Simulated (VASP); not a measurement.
A run of VASP 6.6.1:

File INCAR:

```
PREC     = Accurate       # precision mode
ENCUT    = 500            # plane-wave cutoff, eV
EDIFF    = 1E-6           # SCF threshold, eV
ISMEAR   = 0              # smearing method
SIGMA    = 0.1            # smearing width, eV
LREAL    = False          # projectors in reciprocal space
LASPH    = True           # aspherical terms in the spheres
NELM     = 120            # most SCF steps
ALGO     = Normal         # electronic algorithm
ISIF     = 2              # what is computed and relaxed
LWAVE    = False          # write WAVECAR
LCHARG   = False          # write CHGCAR
GGA      = PS             # functional
NBANDS   = 10             # bands
GGA_COMPAT= False
```

The input KPOINTS:

```
Automatic mesh
0
Gamma
  12 12 12
```

The input POSCAR:

```
Cs
1.0
   -2.5647353940      2.5647353940      2.5647353940
    2.5647353940     -2.5647353940      2.5647353940
    2.5647353940      2.5647353940     -2.5647353940
Cs
1
Direct
    0.0000000000      0.0000000000      0.0000000000
```

Potentials or basis: VASP PAW PBE potentials, release 64 (Cs_sv).

Launch:

```bash
$ cat potpaw_PBE.64/Cs_sv/POTCAR > POTCAR
$ mpirun -np 1 vasp_std > vasp.out
```

Hardware: 1 thread of Intel(R) Xeon(R) Processor (Emerald Rapids), with other jobs on the host.

**Question.** How long does it take, and how much memory?

**Answer.** It took 16 s on 1 thread of Intel(R) Xeon(R) Processor (Emerald Rapids) (shared host), peak memory 0.19 GiB. Counts: scf iterations 9, k points 72.
